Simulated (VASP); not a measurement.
# S (Pm-3m) in VASP: further runs, part 2 of 2

VASP 6.6.1.

## Step 5: Single point, PBE (17.53 Å³/atom)

This run uses another cell than the first one, of 17.53 Å³/atom.

INCAR

```
SYSTEM = S
ALGO = Normal ; EDIFF = 1E-6
ENCUT = 520 ; GGA = PE
ISIF = 2 ; ISMEAR = -1
LASPH = .True. ; LCHARG = .True.
LELF = .True. ; LREAL = .False.
LVHAR = .True. ; LWAVE = .False.
NBANDS = 9 ; NELM = 60
PREC = Accurate ; SIGMA = 0.08
```

KPOINTS

```
k-points
0
Gamma
  16 16 16
  0 0 0
```

POSCAR

```
S
1.0
    2.5978634372      0.0000000000      0.0000000000
    0.0000000000      2.5978634372      0.0000000000
    0.0000000000      0.0000000000      2.5978634372
S
1
Direct
    0.0000000000      0.0000000000      0.0000000000
```

Potentials or basis: VASP PAW PBE potentials, release 64 (S).

Started as:

```bash
$ cat potpaw_PBE.64/S/POTCAR > POTCAR
$ mpirun -np 1 vasp_std > vasp.out
```

OUTCAR:

```text
SYSTEM = S
   EDIFF = 1E-6
   ENCUT = 520
   GGA = PE
   ISIF = 2
   ISMEAR = -1
   LASPH = .True.
   LREAL = .False.
   NELM = 60
   PREC = Accurate

 ion  position               nearest neighbor table
   1  0.000  0.000  0.000-

  LATTYP: Found a simple cubic cell.
 ALAT       =     2.5978634372

  Lattice vectors:

 A1 = (   2.5978634372,   0.0000000000,   0.0000000000)
 A2 = (   0.0000000000,   2.5978634372,   0.0000000000)
 A3 = (   0.0000000000,   0.0000000000,   2.5978634372)

Analysis of symmetry for initial positions (statically):
=====================================================================
 Subroutine PRICEL returns:
 Original cell was already a primitive cell.

 Routine SETGRP: Setting up the symmetry group for a
 simple cubic supercell.

 Subroutine GETGRP returns: Found 48 space group operations
 (whereof 48 operations were pure point group operations)
 out of a pool of 48 trial point group operations.

The static configuration has the point symmetry O_h .

Analysis of symmetry for dynamics (positions and initial velocities):
[... 154 lines left out ...]

  energy without entropy =       -3.50575576  energy(sigma->0) =       -3.51011405

 E-fermi :   6.6035     XC(G=0): -10.4672

 val. band max:        6.5440563354   @ k =   0.5000   0.4375   0.2500
 cond. band min:       6.6347311701   @ k =   0.5000   0.5000   0.2500
 fundamental gap:      0.0906748348
 Fermi energy:         6.6035068582

 k-point     1 :       0.0000    0.0000    0.0000
  band No.  band energies     occupation
      1     -10.0754      2.00000
      2       8.1209      0.00000
      3       8.1209      0.00000
      4       8.1209      0.00000
      5      14.1448      0.00000
      6      14.1448      0.00000
      7      16.8644      0.00000
      8      28.1596      0.00000
      9      28.1596      0.00000
[... 265 lines left out ...]
 k-point    24 :       0.5000    0.1250    0.0000
  band No.  band energies     occupation
      1      -7.1542      2.00000
      2      -0.9037      2.00000
      3       7.7898      0.00000
      4       9.7482      0.00000
      5      16.9286      0.00000
      6      17.3694      0.00000
      7      20.7224      0.00000
      8      21.4238      0.00000
      9      23.2639      0.00000

 [... further k-points ...]
[... 5 lines left out ...]
  --------------------------------------------------------------------------------------
  -------------------------------------------------------------------------------------
  Total       -0.1876228     -0.1876228     -0.1876228     -0.0000000     -0.0000000     -0.0000000
  in kB      -17.1453809    -17.1453809    -17.1453809     -0.0000000     -0.0000000     -0.0000000
  external PRESSURE =     -17.1453809 kB  Pullay stress =       0.0000000 kB

 VOLUME and BASIS-vectors are now :
 -----------------------------------------------------------------------------
  energy-cutoff  :      520.00
  volume of cell :       17.53
      direct lattice vectors                 reciprocal lattice vectors
     2.597863437  0.000000000  0.000000000     0.384931704  0.000000000  0.000000000
     0.000000000  2.597863437  0.000000000     0.000000000  0.384931704  0.000000000
     0.000000000  0.000000000  2.597863437     0.000000000  0.000000000  0.384931704

 POSITION                                       TOTAL-FORCE (eV/Angst)
 -----------------------------------------------------------------------------------
      0.00000      0.00000      0.00000         0.000000      0.000000      0.000000
 -----------------------------------------------------------------------------------
    total drift:                               -0.000000     -0.000000      0.000000

  FREE ENERGIE OF THE ION-ELECTRON SYSTEM (eV)
  ---------------------------------------------------
  free  energy   TOTEN  =        -3.5144723486 eV

  energy  without entropy=       -3.5057557591  energy(sigma->0) =       -3.51011405
```

OSZICAR:

```text
N       E                     dE             d eps       ncg     rms          rms(c)
DAV:   1     0.841780695585E+01    0.84178E+01   -0.29156E+03  3011   0.555E+02
DAV:   2    -0.324174883215E+01   -0.11660E+02   -0.11134E+02  4247   0.775E+01
DAV:   3    -0.350731083966E+01   -0.26556E+00   -0.26507E+00  3535   0.106E+01
DAV:   4    -0.350809377994E+01   -0.78294E-03   -0.78287E-03  4337   0.682E-01
DAV:   5    -0.350809480829E+01   -0.10284E-05   -0.10279E-05  3599   0.183E-02    0.936E+00
DAV:   6    -0.351168619879E+01   -0.35914E-02   -0.81965E-04  3594   0.228E-01    0.562E+00
DAV:   7    -0.351438826889E+01   -0.27021E-02   -0.19487E-03  3161   0.346E-01    0.710E-02
DAV:   8    -0.351445720832E+01   -0.68939E-04   -0.86647E-05  3526   0.619E-02    0.189E-02
DAV:   9    -0.351447163371E+01   -0.14425E-04   -0.13316E-05  3313   0.239E-02    0.686E-03
DAV:  10    -0.351447234861E+01   -0.71490E-06   -0.33663E-06  3282   0.106E-02
   1 F= -.35144723E+01 E0= -.35101141E+01  d E =-.871659E-02
```

It took 25 s on 1 thread of Intel Xeon 8259CL, shared host; peak memory 0.13 GiB.

Results:

- Free energy: -3.5145 eV
- Pressure: -1.7 GPa
- Band gap on the k mesh: zero (bands 3 and 4 overlap by 6.60 eV)

## Step 6: Single point, PBE (17.88 Å³/atom)

This run uses another cell than the first one, of 17.88 Å³/atom.

INCAR

```
SYSTEM = S
PREC = Accurate
ENCUT = 520
EDIFF = 1E-6
ISMEAR = -1
SIGMA = 0.08
LREAL = .False.
LASPH = .True.
NELM = 60
ALGO = Normal
ISIF = 2
LWAVE = .False.
LCHARG = .False.
GGA = PE
NBANDS = 9
```

KPOINTS

```
Automatic mesh
0
Gamma
  16 16 16
  0 0 0
```

POSCAR

```
S
1.0
    2.6147331530      0.0000000000      0.0000000000
    0.0000000000      2.6147331530      0.0000000000
    0.0000000000      0.0000000000      2.6147331530
S
1
Direct
    0.0000000000      0.0000000000      0.0000000000
```

Potentials or basis: VASP PAW PBE potentials, release 64 (S).

Started as:

```bash
$ cat potpaw_PBE.64/S/POTCAR > POTCAR
$ mpirun -np 1 vasp_std > vasp.out
```

It took 24 s on 1 thread of Intel Xeon 8259CL, shared host; peak memory 0.14 GiB.

The run converged. Its results:

```yaml
Free_energy: -3.5093 eV
Pressure: -3.2 GPa
Band_gap_on_the_k_mesh: zero (bands 3 and 4 overlap by 6.44 eV)
```

Levels at points of the mesh, in eV from the Fermi level:
| k point | band 1 | band 2 | band 3 | band 4 | band 5 | band 6 | band 7 |
| --- | --- | --- | --- | --- | --- | --- | --- |
| (0.00, 0.00, 0.00) | -16.48 | 1.49 | 1.49 | 1.49 | 7.61 | 7.61 | 10.12 |
| (0.50, 0.00, 0.00) | -13.91 | -7.56 | 2.90 | 2.90 | 9.59 | 13.38 | 13.88 |
| (0.50, 0.50, 0.00) | -11.34 | -5.40 | -5.40 | 3.05 | 4.16 | 13.79 | 15.75 |
| (0.50, 0.50, 0.50) | -8.66 | -3.54 | -3.54 | -3.54 | 6.06 | 6.06 | 6.06 |

Caveat: the cell stands under tension.

## Step 7: The runs side by side

```tsv
cell	gap on the mesh (eV)	pressure (GPa)
a = 2.546 Å, 1 atom	none	3.5
a = 2.563 Å, 1 atom	none	1.6
a = 2.581 Å, 1 atom	none	-0.1
a = 2.598 Å, 1 atom	none	-1.7
a = 2.615 Å, 1 atom	none	-3.2
```

Alike in all rows: task single point; level PBE; potentials or basis VASP PAW PBE potentials, release 64 (S); no spin polarisation; k mesh 16 × 16 × 16; cutoff (eV) 520; smearing fermi-dirac 0.08 eV.

Caveats: the cell stands under pressure (at least some runs); the cell stands under tension (at least some runs).

Total energies depend on the potentials used, so only differences within one code and one set of settings carry meaning.
